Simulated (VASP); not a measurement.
# CuSn3 (Cm) in VASP: single point with PBEsol

Aim: the single point of CuSn3 with PBEsol.

Program: VASP 6.6.1. These are calculated values, not measurements. Logs are shortened: lines on timing, memory, paths and dates and some standing lists are left out, and cuts for length are marked.

**1. The cell of the first run**

Symmetry: Cm, No. 8, monoclinic system. The conventional cell has a = 9.631 Å, b = 4.618 Å, c = 4.618 Å, α = 90.00°, β = 118.65°, γ = 90.00°. Within 4.1 Å of Cu (site symmetry m) lie 13 Sn at 3.13 to 4.05 Å. Within 4.0 Å of Sn (site symmetry m) lie 8 Sn at 3.02 to 3.40 Å and 4 Cu at 3.13 Å. Within 3.8 Å of Sn (site symmetry m) lie 8 Sn at 2.86 to 3.27 Å and 4 Cu at 3.13 Å. Sn (site symmetry m) has 8 Sn at 2.86 to 3.40 Å and 4 Cu at 3.13 to 3.41 Å within 3.8 Å.

**2. Single point, PBEsol (atom 4 (Sn) moved -0.270 Å towards its neighbour atom 2 (Sn) at 3.130 Å)**

Input file INCAR:

```
PREC = Accurate
ENCUT = 520
EDIFF = 1E-6
ISMEAR = 0
SIGMA = 0.15
LREAL = F
LASPH = T
NELM = 80
ALGO = Fast
ISIF = 2
LWAVE = F
LCHARG = F
GGA = PS
NBANDS = 34
KPAR = 4
```

Input file KPOINTS:

```
regular mesh
0
Gamma
  14 14 14
```

Input file POSCAR:

```
CuSn3
1.0
   -2.3091160394      2.3091160394      4.2260234635
    2.3091160394     -2.3091160394      4.2260234635
    2.3091160394      2.3091160394     -4.2260234635
Cu Sn
1 3
Direct
    0.0000000000      0.0000000000      0.0000000000
    0.7500000000      0.2500000000      0.5000000000
    0.2500000000      0.7500000000      0.5000000000
    0.5646966987      0.5215655662      0.0431311325
```

Potentials or basis: VASP PAW PBE potentials, release 64 (Cu, Sn_d).

The run is started by

```sh
> cat potpaw_PBE.64/Cu/POTCAR potpaw_PBE.64/Sn_d/POTCAR > POTCAR
> mpirun -np 4 vasp_std > vasp.out
```

OUTCAR:

```text
PREC = Accurate
   ENCUT = 520
   EDIFF = 1E-6
   ISMEAR = 0
   LREAL = F
   LASPH = T
   NELM = 80
   ISIF = 2
   GGA = PS

 ion  position               nearest neighbor table
   1  0.000  0.000  0.000-   2 3.13   3 3.13   2 3.13   3 3.13   2 3.13   3 3.13   2 3.13   3 3.13
                             4 3.13   4 3.13
   2  0.750  0.250  0.500-   4 3.02   4 3.02   4 3.12   1 3.13   1 3.13   1 3.13   1 3.13   3 3.27
                             3 3.27   3 3.27   3 3.27   4 3.40
   3  0.250  0.750  0.500-   4 2.86   1 3.13   1 3.13   1 3.13   1 3.13   4 3.17   4 3.26   4 3.26
                             2 3.27   2 3.27   2 3.27   2 3.27
   4  0.565  0.522  0.043-   3 2.86   2 3.02   2 3.02   2 3.12   1 3.13   1 3.13   3 3.17   3 3.26
                             3 3.26   2 3.40

  LATTYP: Found a body centered tetragonal cell.
 ALAT       =     4.6182320788
 C/A-ratio  =     1.8301477238

  Lattice vectors:

 A1 = (  -2.3091160394,   2.3091160394,   4.2260234635)
 A2 = (   2.3091160394,  -2.3091160394,   4.2260234635)
 A3 = (   2.3091160394,   2.3091160394,  -4.2260234635)

Analysis of symmetry for initial positions (statically):
=====================================================================
 Subroutine PRICEL returns:
 Original cell was already a primitive cell.

 Routine SETGRP: Setting up the symmetry group for a
 body centered tetragonal supercell.

 Subroutine GETGRP returns: Found  2 space group operations
 (whereof  2 operations were pure point group operations)
 out of a pool of 16 trial point group operations.

The static configuration has the point symmetry C_1h.

Analysis of symmetry for dynamics (positions and initial velocities):
=====================================================================
 Subroutine PRICEL returns:
 Original cell was already a primitive cell.

 Routine SETGRP: Setting up the symmetry group for a
 body centered tetragonal supercell.

 Subroutine GETGRP returns: Found  2 space group operations
 (whereof  2 operations were pure point group operations)
 out of a pool of 16 trial point group operations.

The dynamic configuration has the point symmetry C_1h.

 Subroutine INISYM returns: Found  2 space group operations
 (whereof  2 operations are pure point group operations),
 and found     1 'primitive' translations

----------------------------------------------------------------------------------------

                                     Primitive cell

  volume of cell :      90.1329

  direct lattice vectors                    reciprocal lattice vectors
    -2.309116039  2.309116039  4.226023463     0.000000000  0.216533076  0.118314535
     2.309116039 -2.309116039  4.226023463     0.216533076  0.000000000  0.118314535
     2.309116039  2.309116039 -4.226023463     0.216533076  0.216533076  0.000000000

  length of vectors
     5.340721682  5.340721682  5.340721682     0.246748662  0.246748662  0.306224013

  position of ions in fractional coordinates (direct lattice)
     0.000000000  0.000000000  0.000000000
     0.750000000  0.250000000  0.500000000
     0.250000000  0.750000000  0.500000000
     0.564696699  0.521565566  0.043131133

  ion indices of the primitive-cell ions
   primitive index   ion index
                 1           1
                 2           2
                 3           3
                 4           4

----------------------------------------------------------------------------------------

 KPOINTS: regular mesh

Automatic generation of k-mesh.
 Grid dimensions read from file:
 generate k-points for:   14   14   14

 Generating k-lattice:

  Cartesian coordinates                     Fractional coordinates (reciprocal lattice)
     0.000000000  0.015466648  0.008451038     0.071428571 -0.000000000  0.000000000
     0.015466648  0.000000000  0.008451038    -0.000000000  0.071428571  0.000000000
     0.015466648  0.015466648  0.000000000     0.000000000  0.000000000  0.071428571

  Length of vectors
     0.017624904  0.017624904  0.021873144

  Shift w.r.t. Gamma in fractional coordinates (k-lattice)
     0.000000000  0.000000000  0.000000000

 Subroutine IBZKPT returns following result:
 ===========================================

 Found    744 irreducible k-points:

 Following reciprocal coordinates:
            Coordinates               Weight
  0.000000  0.000000  0.000000      1.000000
  0.071429  0.000000  0.000000      2.000000
  0.000000  0.071429  0.000000      4.000000
  0.000000  0.071429 -0.071429      2.000000
  0.142857  0.000000 -0.000000      2.000000
  0.000000  0.142857 -0.000000      4.000000
[... 16 lines left out ...]
  0.071429  0.071429  0.000000      4.000000
  0.000000  0.142857 -0.071429      4.000000
 [... further k-points ...]
   k-points           NKPTS =    744   k-points in BZ     NKDIM =    744   number of bands    NBANDS=     34
   number of dos      NEDOS =    301   number of ions     NIONS =      4
   total plane-waves  NPLWV =  64000
   dimension x,y,z NGX =    40 NGY =   40 NGZ =   40
   dimension x,y,z NGXF=    80 NGYF=   80 NGZF=   80
   ions per type =               1   3
   NGX,Y,Z   is equivalent  to a cutoff of  12.45, 12.45, 12.45 a.u.
   NGXF,Y,Z  is equivalent  to a cutoff of  24.90, 24.90, 24.90 a.u.
 SYSTEM =  unknown system
   PREC   = accura    normal or accurate (medium, high low for compatibility)
   ISTART =      0    job   : 0-new  1-cont  2-samecut
   ICHARG =      2    charge: 1-file 2-atom 10-const
   ISPIN  =      1    spin polarized calculation?
   LNONCOLLINEAR =      F non collinear calculations
   LSORBIT =      F    spin-orbit coupling
   LASPH  =      T    aspherical Exc in radial PAW
   ENCUT  =  520.0 eV  38.22 Ry    6.18 a.u.   9.93  9.93  9.93*2*pi/ulx,y,z
   NELM   =     80;   NELMIN=  2; NELMDL= -5     # of ELM steps
   EDIFF  = 0.1E-05   stopping-criterion for ELM
   LREAL  =      F    real-space projection
[... 7 lines left out ...]
   TEBEG  =    0.0;   TEEND  =   0.0 temperature during run
   PSTRESS=    0.0 pullay stress
   NELECT =      53.0000    total number of electrons
   NUPDOWN=      -1.0000    fix difference up-down
   EMIN   =  10.00;   EMAX   =-10.00  energy-range for DOS
   EFERMI =   0.00;   METHOD = LEGACY
   ISMEAR =     0;   SIGMA  =   0.15  broadening in eV -4-tet -1-fermi 0-gaus
   EFERMI_NEDOS =   21; number of points for ismear=-14 and -15
   IALGO  =     68    algorithm
   IMIX   =      4    mixing-type and parameters
     AMIX     =   0.40;   BMIX     =  1.00
     AMIX_MAG =   1.60;   BMIX_MAG =  1.00
  volume/ion in A,a.u.               =      22.53       152.06
  Fermi-wavevector in a.u.,A,eV,Ry     =   1.371531  2.591818 25.593885  1.881097
  Thomas-Fermi vector in A             =   2.497220
   LORBIT       =      0    0 simple, 1 ext, 2 COOP (PROOUT), +10 PAW based schemes
   GGA     = PS    functional components
   LHFCALC =     F    Hartree Fock is set to
   AEXX    =    0.0000 exact exchange contribution
   IVDW    =     0    specifies the selected vdW correction
   LEPSILON=     F    determine dielectric tensor
   LRPA    =     F    only Hartree local field effects (RPA)
 non-spin polarized calculation
 RMM-DIIS sequential band-by-band and
 Gauss-broadening in eV      SIGMA  =   0.15
  energy-cutoff  :      520.00
  volume of cell :       90.13
 maximum number of plane-waves:      2452
   NGX = 19   NGY = 19   NGZ = 19

 number of electron      52.9999991 magnetization

 Free energy of the ion-electron system (eV)
  ---------------------------------------------------
  ext. energy  EPLUGINS =         0.00000000
  ---------------------------------------------------
  free energy    TOTEN  =       -16.07690859 eV

  energy without entropy =      -16.05475329  energy(sigma->0) =      -16.06583094

 E-fermi :   8.3902     XC(G=0): -10.9899

 val. band max:        8.3900389240   @ k =   0.2857   0.3571   0.2143
 cond. band min:       8.3906693597   @ k =  -0.0000  -0.3571  -0.0714
 fundamental gap:      0.0006304357
 Fermi energy:         8.3901616912

 k-point     1 :       0.0000    0.0000    0.0000
  band No.  band energies     occupation
      1     -13.2471      2.00000
      2     -13.2460      2.00000
      3     -13.1995      2.00000
      4     -13.1956      2.00000
      5     -13.1257      2.00000
      6     -13.1247      2.00000
[... 26 lines left out ...]
     33      11.4402      0.00000
     34      15.0688      0.00000

 k-point     2 :       0.0714    0.0000    0.0000
  band No.  band energies     occupation
      1     -13.2491      2.00000
      2     -13.2434      2.00000
      3     -13.2003      2.00000
      4     -13.1934      2.00000
      5     -13.1275      2.00000
      6     -13.1206      2.00000
[... 26 lines left out ...]
     33      11.3169      0.00000
     34      15.2847      0.00000

 k-point     3 :       0.0000    0.0714    0.0000
  band No.  band energies     occupation
      1     -13.2489      2.00000
      2     -13.2430      2.00000
      3     -13.2017      2.00000
      4     -13.1924      2.00000
      5     -13.1280      2.00000
      6     -13.1216      2.00000
[... 26 lines left out ...]
     33      11.2975      0.00000
     34      15.3322      0.00000

 k-point     4 :       0.0000    0.0714   -0.0714
  band No.  band energies     occupation
      1     -13.2469      2.00000
      2     -13.2428      2.00000
      3     -13.2016      2.00000
      4     -13.1946      2.00000
      5     -13.1316      2.00000
      6     -13.1206      2.00000
[... 26 lines left out ...]
     33      11.3124      0.00000
     34      15.2232      0.00000

 k-point     5 :       0.1429    0.0000   -0.0000
  band No.  band energies     occupation
      1     -13.2536      2.00000
      2     -13.2375      2.00000
      3     -13.2004      2.00000
      4     -13.1878      2.00000
      5     -13.1306      2.00000
      6     -13.1104      2.00000
[... 621 lines left out ...]
 k-point    22 :       0.0000    0.5000    0.5000
  band No.  band energies     occupation
      1     -13.2477      2.00000
      2     -13.2309      2.00000
      3     -13.1907      2.00000
      4     -13.1305      2.00000
      5     -13.1278      2.00000
      6     -13.0599      2.00000
[... 26 lines left out ...]
     33      13.2635      0.00000
     34      14.4319      0.00000

 k-point    23 :       0.0714    0.0714    0.0000
  band No.  band energies     occupation
      1     -13.2535      2.00000
      2     -13.2418      2.00000
      3     -13.2019      2.00000
      4     -13.1907      2.00000
      5     -13.1287      2.00000
      6     -13.1183      2.00000
[... 26 lines left out ...]
     33      11.6390      0.00000
     34      15.0769      0.00000

 k-point    24 :       0.0000    0.1429   -0.0714
  band No.  band energies     occupation
      1     -13.2495      2.00000
      2     -13.2404      2.00000
      3     -13.2054      2.00000
      4     -13.1920      2.00000
      5     -13.1356      2.00000
      6     -13.1181      2.00000
[... 26 lines left out ...]
     33      11.6375      0.00000
     34      15.0814      0.00000

 [... further k-points ...]

------------------------ aborting loop because EDIFF is reached ----------------------------------------

  FORCE on cell =-STRESS in cart. coord.  units (eV):
  Direction    XX          YY          ZZ          XY          YZ          ZX
  --------------------------------------------------------------------------------------
  -------------------------------------------------------------------------------------
  Total        0.3117020      0.6851407      0.4691949      0.0000000      0.5082709      0.0000000
  in kB        5.5407274     12.1788681      8.3402770      0.0000000      9.0348813      0.0000000
  external PRESSURE =       8.6866242 kB  Pullay stress =       0.0000000 kB

 VOLUME and BASIS-vectors are now :
 -----------------------------------------------------------------------------
  energy-cutoff  :      520.00
  volume of cell :       90.13
      direct lattice vectors                 reciprocal lattice vectors
    -2.309116039  2.309116039  4.226023463     0.000000000  0.216533076  0.118314535
     2.309116039 -2.309116039  4.226023463     0.216533076  0.000000000  0.118314535
     2.309116039  2.309116039 -4.226023463     0.216533076  0.216533076  0.000000000

 POSITION                                       TOTAL-FORCE (eV/Angst)
 -----------------------------------------------------------------------------------
      0.00000      0.00000      0.00000         0.000000      0.033958      0.001712
      0.00000      2.30912      2.11301         0.000000     -0.012334      0.441428
      2.30912      0.00000      2.11301         0.000000      0.470542      0.675739
      0.00000      0.19919      4.40830        -0.000000     -0.492166     -1.118879
 -----------------------------------------------------------------------------------
    total drift:                                0.000000      0.000009      0.000134

  FREE ENERGIE OF THE ION-ELECTRON SYSTEM (eV)
  ---------------------------------------------------
  free  energy   TOTEN  =       -16.0769085941 eV

  energy  without entropy=      -16.0547532916  energy(sigma->0) =      -16.06583094
```

It took 29 min on 4 MPI ranks of Oxide Virtual Turin-like, shared host; peak memory 1.7 GiB.

Results:

- Free energy: -16.0769 eV
- Pressure: 0.9 GPa
- Largest force: 1.222 eV/Å
- Band gap on the k mesh: zero (an odd number of electrons rules out a gap without spin polarisation)

Forces on the atoms (eV/Å):
```
Cu   0.000  0.034  0.002
Sn   0.000 -0.012  0.441
Sn   0.000  0.471  0.676
Sn   0.000 -0.492 -1.119
```

Caveat: the cell differs from its parent crystal (atom 4 (Sn) moved -0.270 Å towards its neighbour atom 2 (Sn) at 3.130 Å); the PAW data sets were made with another functional, which shifts forces and pressure a little; spin-orbit coupling is left out, which moves the levels of the heavy elements.
